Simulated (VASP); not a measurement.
# HgF3 (Fm-3m) in VASP: a series of runs, part 2 of 2

VASP 6.6.1. The steps go on from the part before.

## (3) Single point, LDA, collinear spin (strained)

Input file INCAR:

```
SYSTEM = HgF3
ALGO = Normal
EDIFF = 1E-6
ENCUT = 520
GGA = CA
ISIF = 2
ISMEAR = 0
ISPIN = 2
LASPH = .True.
LCHARG = .False.
LORBIT = 11
LREAL = .False.
LWAVE = .False.
MAGMOM = 0 -0.24 -0.24 -0.57
NBANDS = 28
NELM = 150
PREC = Accurate
SIGMA = 0.1
```

Input file KPOINTS:

```
k-points
0
Gamma
  12 12 12
  0 0 0
```

Input file POSCAR:

```
HgF3
1.0
    0.0000000000      2.9847412407      2.9847412407
    2.9847412407      0.0000000000      2.9847412407
    2.9847412407      2.9847412407      0.0000000000
Hg F
1 3
Direct
    0.0000000000      0.0000000000      0.0000000000
    0.2500000000      0.2500000000      0.2500000000
    0.7500000000      0.7500000000      0.7500000000
    0.5000000000      0.5000000000      0.5000000000
```

Potentials or basis: VASP PAW LDA potentials, release 64 (Hg, F).

The run is started by

```console
$ cat potpaw_LDA.64/Hg/POTCAR potpaw_LDA.64/F/POTCAR > POTCAR
$ mpirun -np 1 vasp_std > vasp.out
```

OUTCAR:

```text
SYSTEM = HgF3
   EDIFF = 1E-6
   ENCUT = 520
   GGA = CA
   ISIF = 2
   ISMEAR = 0
   ISPIN = 2
   LASPH = .True.
   LORBIT = 11
   LREAL = .False.
   NELM = 150
   PREC = Accurate

 ion  position               nearest neighbor table
   1  0.000  0.000  0.000-   3 2.58   3 2.58   3 2.58   2 2.58   3 2.58   2 2.58   2 2.58   2 2.58

   2  0.250  0.250  0.250-   1 2.58   1 2.58   1 2.58   1 2.58
   3  0.750  0.750  0.750-   1 2.58   1 2.58   1 2.58   1 2.58
   4  0.500  0.500  0.500-

  LATTYP: Found a face centered cubic cell.
 ALAT       =     5.9694824814

  Lattice vectors:

 A1 = (   0.0000000000,   2.9847412407,   2.9847412407)
 A2 = (   2.9847412407,   0.0000000000,   2.9847412407)
 A3 = (   2.9847412407,   2.9847412407,   0.0000000000)

Analysis of symmetry for initial positions (statically):
=====================================================================
 Subroutine PRICEL returns:
 Original cell was already a primitive cell.

 Routine SETGRP: Setting up the symmetry group for a
 face centered cubic supercell.

 Subroutine GETGRP returns: Found 48 space group operations
 (whereof 48 operations were pure point group operations)
 out of a pool of 48 trial point group operations.

The static configuration has the point symmetry O_h .

Analysis of symmetry for dynamics (positions and initial velocities):
=====================================================================
 Subroutine PRICEL returns:
 Original cell was already a primitive cell.

 Routine SETGRP: Setting up the symmetry group for a
 face centered cubic supercell.

 Subroutine GETGRP returns: Found 48 space group operations
 (whereof 48 operations were pure point group operations)
 out of a pool of 48 trial point group operations.

The dynamic configuration has the point symmetry O_h .

Analysis of structural, dynamic, and magnetic symmetry:
=====================================================================
 Subroutine PRICEL returns:
 Original cell was already a primitive cell.

 Routine SETGRP: Setting up the symmetry group for a
 face centered cubic supercell.

 Subroutine GETGRP returns: Found 48 space group operations
 (whereof 48 operations were pure point group operations)
 out of a pool of 48 trial point group operations.

The overall configuration has the point symmetry O_h .

 Subroutine INISYM returns: Found 48 space group operations
 (whereof 48 operations are pure point group operations),
 and found     1 'primitive' translations

----------------------------------------------------------------------------------------

                                     Primitive cell

  volume of cell :      53.1802

  direct lattice vectors                    reciprocal lattice vectors
     0.000000000  2.984741241  2.984741241    -0.167518709  0.167518709  0.167518709
     2.984741241  0.000000000  2.984741241     0.167518709 -0.167518709  0.167518709
     2.984741241  2.984741241  0.000000000     0.167518709  0.167518709 -0.167518709

  length of vectors
     4.221061543  4.221061543  4.221061543     0.290150916  0.290150916  0.290150916

  position of ions in fractional coordinates (direct lattice)
     0.000000000  0.000000000  0.000000000
[... 74 lines left out ...]
   ISTART =      0    job   : 0-new  1-cont  2-samecut
   ICHARG =      2    charge: 1-file 2-atom 10-const
   ISPIN  =      2    spin polarized calculation?
   LNONCOLLINEAR =      F non collinear calculations
   LSORBIT =      F    spin-orbit coupling
   LASPH  =      T    aspherical Exc in radial PAW
   ENCUT  =  520.0 eV  38.22 Ry    6.18 a.u.   7.85  7.85  7.85*2*pi/ulx,y,z
   NELM   =    150;   NELMIN=  2; NELMDL= -5     # of ELM steps
   EDIFF  = 0.1E-05   stopping-criterion for ELM
   LREAL  =      F    real-space projection
[... 7 lines left out ...]
   TEBEG  =    0.0;   TEEND  =   0.0 temperature during run
   PSTRESS=    0.0 pullay stress
   NELECT =      33.0000    total number of electrons
   NUPDOWN=      -1.0000    fix difference up-down
   EMIN   =  10.00;   EMAX   =-10.00  energy-range for DOS
   EFERMI =   0.00;   METHOD = LEGACY
   ISMEAR =     0;   SIGMA  =   0.10  broadening in eV -4-tet -1-fermi 0-gaus
   EFERMI_NEDOS =   21; number of points for ismear=-14 and -15
   IALGO  =     38    algorithm
   IMIX   =      4    mixing-type and parameters
     AMIX     =   0.40;   BMIX     =  1.00
     AMIX_MAG =   1.60;   BMIX_MAG =  1.00
  volume/ion in A,a.u.               =      13.30        89.72
  Fermi-wavevector in a.u.,A,eV,Ry     =   1.396356  2.638730 26.528773  1.949810
  Thomas-Fermi vector in A             =   2.519718
   LORBIT       =     11    0 simple, 1 ext, 2 COOP (PROOUT), +10 PAW based schemes
   GGA     = CA    functional components
   LHFCALC =     F    Hartree Fock is set to
   AEXX    =    0.0000 exact exchange contribution
   IVDW    =     0    specifies the selected vdW correction
   LEPSILON=     F    determine dielectric tensor
   LRPA    =     F    only Hartree local field effects (RPA)
 spin polarized calculation
 Gauss-broadening in eV      SIGMA  =   0.10
  energy-cutoff  :      520.00
  volume of cell :       53.18
 maximum number of plane-waves:      1459
   NGX = 15   NGY = 15   NGZ = 15

 number of electron      33.0000035 magnetization      -0.3805231

 number of electron      33.0000030 magnetization       0.9970424

 Free energy of the ion-electron system (eV)
  ---------------------------------------------------
  ext. energy  EPLUGINS =         0.00000000
  ---------------------------------------------------
  free energy    TOTEN  =       -10.67866560 eV

  energy without entropy =      -10.64518386  energy(sigma->0) =      -10.66192473

 E-fermi :  -1.9378     XC(G=0): -11.0873

 val. band max:       -1.9400986558   @ k =  -0.4167   0.3333   0.0000
 cond. band min:      -1.9376109610   @ k =  -0.4167   0.4167   0.1667
 fundamental gap:      0.0024876949
 Fermi energy:        -1.9377783793

 spin component 1

 k-point     1 :       0.0000    0.0000    0.0000
  band No.  band energies     occupation
      1     -22.5909      1.00000
      2     -21.6429      1.00000
      3     -21.3365      1.00000
      4      -6.5789      1.00000
      5      -6.5789      1.00000
      6      -6.5789      1.00000
[... 733 lines left out ...]
     27      18.5924      0.00000
     28      20.1984      0.00000

 [... further k-points ...]

 spin component 2

 k-point     1 :       0.0000    0.0000    0.0000
  band No.  band energies     occupation
      1     -22.1170      1.00000
      2     -21.2889      1.00000
      3     -20.5703      1.00000
      4      -6.4875      1.00000
      5      -6.4875      1.00000
      6      -6.4875      1.00000
[... 733 lines left out ...]
     27      18.6930      0.00000
     28      20.2513      0.00000

 [... further k-points ...]

------------------------ aborting loop because EDIFF is reached ----------------------------------------

  FORCE on cell =-STRESS in cart. coord.  units (eV):
  Direction    XX          YY          ZZ          XY          YZ          ZX
  --------------------------------------------------------------------------------------
  -------------------------------------------------------------------------------------
  Total       -5.4367372     -5.4367372     -5.4367372      0.0000000      0.0000000     -0.0000000
  in kB     -163.7943303   -163.7943303   -163.7943303      0.0000000      0.0000000     -0.0000000
  external PRESSURE =    -163.7943303 kB  Pullay stress =       0.0000000 kB

 VOLUME and BASIS-vectors are now :
 -----------------------------------------------------------------------------
  energy-cutoff  :      520.00
  volume of cell :       53.18
      direct lattice vectors                 reciprocal lattice vectors
     0.000000000  2.984741241  2.984741241    -0.167518709  0.167518709  0.167518709
     2.984741241  0.000000000  2.984741241     0.167518709 -0.167518709  0.167518709
     2.984741241  2.984741241  0.000000000     0.167518709  0.167518709 -0.167518709

 POSITION                                       TOTAL-FORCE (eV/Angst)
 -----------------------------------------------------------------------------------
      0.00000      0.00000      0.00000        -0.000000      0.000000      0.000000
      1.49237      1.49237      1.49237         0.000000      0.000000      0.000000
      4.47711      4.47711      4.47711        -0.000000     -0.000000     -0.000000
      2.98474      2.98474      2.98474        -0.000000      0.000000      0.000000
 -----------------------------------------------------------------------------------
    total drift:                                0.000000     -0.000000      0.000000

  FREE ENERGIE OF THE ION-ELECTRON SYSTEM (eV)
  ---------------------------------------------------
  free  energy   TOTEN  =       -10.6786655994 eV

  energy  without entropy=      -10.6451838642  energy(sigma->0) =      -10.66192473

 total charge

# of ion       s       p       d       tot
------------------------------------------
    1        0.346   0.146   9.488   9.980
    2        1.741   4.175   0.000   5.916
    3        1.741   4.175   0.000   5.916
    4        1.747   4.112   0.000   5.859
--------------------------------------------------
tot          5.576  12.608   9.488  27.672

 magnetization (x)

# of ion       s       p       d       tot
------------------------------------------
    1       -0.018  -0.005   0.047   0.025
    2        0.000   0.197   0.000   0.198
    3        0.000   0.197   0.000   0.198
    4        0.002   0.504   0.000   0.506
--------------------------------------------------
tot         -0.015   0.894   0.047   0.926
```

stdout:

```text
POSCAR found type information on POSCAR HgF
 POSCAR found :  2 types and       4 ions
 scaLAPACK will be used
 LDA part: xc-table for (Slater(with rela. corr.)+CA(PZ))
 , standard interpolation
 POSCAR, INCAR and KPOINTS ok, starting setup
 FFT: planning ... GRIDC
 FFT: planning ... GRID_SOFT
 FFT: planning ... GRID
 WAVECAR not read
 entering main loop
```

Run time: 2.5 min. Hardware: 1 thread of Intel Xeon Platinum 8259CL at 2.50GHz (Skylake/Cascade Lake), shared host; peak memory 0.27 GiB.

Results:

- Free energy: -10.6787 eV
- Pressure: -16.4 GPa
- Band gap on the k mesh: zero (filled and empty bands overlap)
- Net moment: 1.00 μB per cell
- Site moments: Hg +0.03; F +0.20, +0.51 (each value once) μB
- Valence electrons inside the program's atomic spheres: Hg 9.98; F 5.92, 5.86 (each value once)

Caveat: the cell differs from its parent crystal (strained); the cell stands under tension; spin-orbit coupling is left out, which moves the levels of the heavy elements.

## (4) Single point, PBEsol, collinear spin (strained)

Input file INCAR:

```
  PREC = Accurate
  ENCUT = 520
  EDIFF = 1E-7
  ISMEAR = 0
  SIGMA = 0.1
  LREAL = F
  LASPH = T
  NELM = 150
  ALGO = Normal
  ISIF = 2
  LWAVE = F
  LCHARG = F
  ISPIN = 2
  MAGMOM = 0 -0.24 -0.24 -0.57
  LORBIT = 11
  GGA = PS
  NBANDS = 28
```

Input file KPOINTS:

```
regular mesh
0
Gamma
  12 12 12
```

Input file POSCAR:

```
HgF3
1.0
    0.0000000000      3.0001164689      3.0001164689
    3.0001164689      0.0000000000      3.0001164689
    3.0001164689      3.0001164689      0.0000000000
Hg F
1 3
Direct
    0.0000000000      0.0000000000      0.0000000000
    0.2500000000      0.2500000000      0.2500000000
    0.7500000000      0.7500000000      0.7500000000
    0.5000000000      0.5000000000      0.5000000000
```

Potentials or basis: VASP PAW PBE potentials, release 64 (Hg, F).

The run is started by

```console
$ cat potpaw_PBE.64/Hg/POTCAR potpaw_PBE.64/F/POTCAR > POTCAR
$ mpirun -np 1 vasp_std > vasp.out
```

It took 3.1 min on 1 thread of Intel Xeon Platinum 8259CL at 2.50GHz (Skylake/Cascade Lake), shared host; peak memory 0.31 GiB.

The run converged. Its results:

* Free energy: -9.2759 eV
* Pressure: -12.2 GPa
* Band gap on the k mesh: zero (filled and empty bands overlap)
* Net moment: 1.00 μB per cell
* Site moments: Hg +0.02; F +0.20, +0.52 (each value once) μB
* Valence electrons inside the program's atomic spheres: Hg 9.98; F 5.93, 5.87 (each value once)

Levels at points of the mesh, in eV from the Fermi level:
Spin up:
```
           k point  band 14  band 15  band 16  band 17  band 18  band 19  band 20  band 21
(0.00, 0.00, 0.00)    -1.03    -0.90    -0.90    -0.90     0.64    11.45    11.45    11.45
(0.50, 0.00, 0.00)    -1.72    -0.95    -0.46    -0.46     3.27     8.67    11.14    11.14
(0.50, 0.50, 0.00)    -0.83    -0.83    -0.81    -0.81     3.40     8.76    11.68    11.68
```
Spin down:
| k point | band 14 | band 15 | band 16 | band 17 | band 18 | band 19 |
| --- | --- | --- | --- | --- | --- | --- |
| (0.00, 0.00, 0.00) | -0.62 | -0.38 | -0.38 | -0.38 | 0.65 | 11.48 |
| (0.50, 0.00, 0.00) | -1.15 | -0.13 | 0.16 | 0.16 | 3.44 | 8.74 |
| (0.50, 0.50, 0.00) | -0.46 | -0.46 | 0.00 | 0.00 | 3.52 | 8.89 |

Caveat: the cell differs from its parent crystal (strained); the cell stands under tension; the PAW data sets were made with another functional, which shifts forces and pressure a little; spin-orbit coupling is left out, which moves the levels of the heavy elements.

## (5) The runs side by side

| level | potentials or basis | cell | gap on the mesh (eV) | pressure (GPa) | moment (μB) |
| --- | --- | --- | --- | --- | --- |
| PBEsol | VASP PAW PBE potentials, release 64 (Hg, F) | a = 4.049 Å, angles 60.0°, 4 atoms | none | -4.3 | 1.00 |
| LDA | VASP PAW LDA potentials, release 64 (Hg, F) | a = 4.221 Å, angles 60.0°, 4 atoms | none | -16.4 | 1.00 |
| PBEsol | VASP PAW PBE potentials, release 64 (Hg, F) | a = 4.243 Å, angles 60.0°, 4 atoms | none | -12.2 | 1.00 |

Alike in all rows: task single point; spin collinear; k mesh 12 × 12 × 12; cutoff (eV) 520; smearing gaussian 0.1 eV.

Caveats: the cell stands under tension; spin-orbit coupling is left out, which moves the levels of the heavy elements; the PAW data sets were made with another functional, which shifts forces and pressure a little (at least some runs).

Absolute energies hang on the potentials; compare differences alone.
